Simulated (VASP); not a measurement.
LiHF2:

```
Li H F
1.0
     2.54750   -1.53490    0.00000
     2.54750    1.53490    0.00000
    -2.52694    0.00000    4.20152
Li H F
1 1 2
Direct
  0.00000 0.00000 0.00000
  0.00000 0.00000 0.50000
  0.20980 0.20980 0.75070
  0.79020 0.79020 0.24930
```

- Program: VASP 6.6.1
- Task: relaxation of cell and atoms
- Functional: LDA
- Potentials or basis: VASP PAW LDA potentials, release 64 (Li_sv, H, F)
- Cutoff: 600 eV
- k mesh: 10 × 10 × 6
- Occupations: gaussian, width 0.02 eV
- Spin: no spin polarisation

At the start: pressure -4.0 GPa; volume 8.21 Å³/atom.

Problem. Where does the relaxation end?

Solution. Over 54 steps the energy falls by 22.8 meV/atom and the volume is 7.72 Å³/atom (-6.0 %); space group C2/m (No. 12, to 0.05 Å).

The path:
```csv
step,energy change (eV),largest force (eV/Å),pressure (GPa),volume (Å³)
1,0.0000,0.2936,-4.02,32.86
3,-0.0574,0.4153,-0.91,30.26
5,-0.0652,0.0186,1.21,29.75
7,-0.0777,0.0824,-0.03,29.93
9,-0.0794,0.2046,0.66,29.95
11,-0.0806,0.1750,0.59,29.99
13,-0.0845,0.0460,0.08,30.18
15,-0.0852,0.0962,-0.17,30.27
17,-0.0876,0.0243,0.08,30.44
19,-0.0881,0.0306,0.15,30.56
21,-0.0888,0.1094,0.45,30.59
23,-0.0898,0.0636,0.14,30.71
25,-0.0901,0.0313,-0.03,30.80
27,-0.0901,0.0150,-0.08,30.79
29,-0.0901,0.0137,-0.05,30.75
31,-0.0902,0.0078,0.13,30.69
33,-0.0903,0.0763,-0.01,30.68
35,-0.0903,0.0416,0.07,30.68
37,-0.0905,0.0226,0.12,30.69
39,-0.0905,0.0447,0.30,30.70
41,-0.0906,0.0134,0.17,30.71
43,-0.0908,0.0056,0.00,30.80
45,-0.0909,0.0264,-0.03,30.88
47,-0.0910,0.0055,-0.14,30.92
49,-0.0910,0.0066,0.01,30.88
51,-0.0911,0.0091,-0.01,30.88
53,-0.0911,0.0056,0.00,30.88
54,-0.0911,0.0002,0.01,30.87
```

Final structure:
```xyz
4
Lattice="2.4738 -1.4342 -0.2235 2.4738 1.4342 -0.2235 -2.8344 0.0000 4.6066" Properties=species:S:1:pos:R:3 pbc="T T T"
Li    0.0000    0.0000    0.0000
H    -1.4172    0.0000    2.3033
F    -1.2756    0.0000    3.4331
F     3.3888    0.0000    0.7265
```

Caveat: the cutoff is under 1.25 times the usual one of these potentials, so pressure, stress and relaxed cells hold a basis-set (Pulay) error.

The LDA cell relaxation behind this (4 atoms in its input) took 21 min on one MPI rank of Intel Xeon Platinum 8375C (Ice Lake). The command was `mpirun -np 1 vasp_std > vasp.out`. The host was shared, so the time is rough.
